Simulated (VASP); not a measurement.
The system is SiO2.

```
Si O
1.0
     5.01432    0.00000    0.00000
    -2.50716    4.34253    0.00000
     0.00000    0.00000    5.51310
Si O
3 6
Cartesian
  2.3552 0.0000 3.6754
  -1.1776 2.0397 1.8377
  1.3295 2.3028 0.0000
  1.4043 1.1590 4.3322
  3.3084 0.6366 2.4945
  2.8088 2.5469 0.6568
  0.3016 1.7956 1.1809
  -1.1029 3.1835 3.0186
  0.8013 3.7059 4.8563
```

| Item | Value |
| --- | --- |
| Program | VASP 6.6.1 |
| Task | relaxation of cell and atoms |
| Functional | PBE |
| Potentials or basis | VASP PAW PBE potentials, release 64 (Si, O) |
| Cutoff | 600 eV |
| k mesh | 3 × 3 × 3 |
| Occupations | gaussian, width 0.01 eV |
| Spin | no spin polarisation |

At the start: pressure -4.0 GPa; volume 13.34 Å³/atom.

Question: How do energy, volume and symmetry change on relaxing?

Answer: Over 25 steps the energy falls by 4.8 meV/atom and the volume is 13.26 Å³/atom (-0.6 %); space group P3_221 (No. 154, to 0.05 Å).

The path:
```csv
step,energy change (eV),largest force (eV/Å),pressure (GPa),volume (Å³)
1,0.0000,0.2694,-3.99,120.05
2,0.0346,0.4813,6.02,114.36
3,-0.0362,0.0763,-0.06,117.62
4,-0.0362,0.0787,0.02,117.58
5,-0.0360,0.1488,0.23,117.47
6,-0.0366,0.0558,0.11,117.53
7,-0.0372,0.0397,0.02,117.61
8,-0.0380,0.0597,-0.24,117.85
9,-0.0384,0.0508,-0.09,117.81
10,-0.0388,0.0522,0.20,117.72
11,-0.0392,0.0358,0.22,117.79
12,-0.0398,0.0775,0.27,117.96
13,-0.0399,0.0989,0.29,118.02
14,-0.0400,0.0965,0.28,118.06
15,-0.0404,0.0904,0.24,118.17
16,-0.0412,0.0923,0.18,118.39
17,-0.0421,0.0963,0.05,118.85
18,-0.0423,0.1050,-0.26,119.75
19,-0.0425,0.1012,-0.12,119.36
20,-0.0428,0.0497,-0.05,119.33
21,-0.0429,0.0474,-0.01,119.31
22,-0.0431,0.0362,0.03,119.29
23,-0.0433,0.0157,0.15,119.23
24,-0.0433,0.0151,0.17,119.22
25,-0.0434,0.0080,0.03,119.32
```

Final structure:
```cif
data_structure
_symmetry_space_group_name_H-M 'P 1'
_symmetry_Int_Tables_number 1
_cell_length_a 5.0046
_cell_length_b 5.0046
_cell_length_c 5.5011
_cell_angle_alpha 90.000
_cell_angle_beta 90.000
_cell_angle_gamma 120.000
_cell_volume 119.32
loop_
_atom_site_label
_atom_site_type_symbol
_atom_site_fract_x
_atom_site_fract_y
_atom_site_fract_z
_atom_site_occupancy
Si1 Si 0.47455 0.00000 0.66667 1
Si2 Si 0.00000 0.47455 0.33333 1
Si3 Si 0.52545 0.52545 0.00000 1
O1 O 0.41423 0.25931 0.79195 1
O2 O 0.74069 0.15492 0.45862 1
O3 O 0.84508 0.58577 0.12528 1
O4 O 0.25931 0.41423 0.20805 1
O5 O 0.15492 0.74069 0.54138 1
O6 O 0.58577 0.84508 0.87472 1
```

Caveat: the k points lie up to 0.48 Å⁻¹ apart in the final cell.

The PBE cell relaxation behind this (9 atoms in its input) needed 8.6 min on one MPI rank of Intel Xeon Platinum 8488C (Sapphire Rapids). Command: `mpirun -np 1 vasp_std > vasp.out`. The host was shared with other jobs.
